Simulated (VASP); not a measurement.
TmTl3:

```
Tm Tl
1.0
     4.65540    0.00000    0.00000
     0.00000    4.65540    0.00000
     0.00000    0.00000    4.65540
Tm Tl
1 3
Direct
  0.00000 0.00000 0.00000
  0.00000 0.50000 0.50000
  0.50000 0.50000 0.00000
  0.50000 0.00000 0.50000
```

Base run:

```yaml
Program: VASP 6.6.1
Functional: PBE
Potentials_or_basis: VASP PAW PBE potentials, release 64 (Tm, Tl_d)
Cutoff: 520 eV
k_mesh: 6 × 6 × 6
Occupations: gaussian, width 0.05 eV
Spin: collinear spin, ferromagnetic start
Starting_moments: "[2.0, 0.0, 0.0, 0.0] μB"
Hubbard_terms: Tm f U = 6.0 eV
```

Its results: pressure 6.5 GPa; net moment -1.01 μB per cell; site moments Tm -1.01; Tl +0.00 μB.

Question: The run is repeated on the same cell with these changes: k mesh from 6 × 6 × 6 to 3 × 3 × 3. What comes out?

Answer: Pressure 6.4 GPa; net moment -1.26 μB per cell; site moments Tm -1.05; Tl -0.02 μB.

Caveats: some runs use coarse meshes; the magnetic or orbital state may not be the lowest; the cell stands under pressure (at least some runs).

Cost: of two timed runs behind this (PBE+U single point; inputs of 4 atoms), the shorter needed 2.6 min of wall time and the longer 7.8 min, on one MPI rank of Intel Xeon Platinum 8488C (Sapphire Rapids). Launch command: `mpirun -np 1 vasp_std > vasp.out`. The hosts were shared with other jobs, which can slow a run.
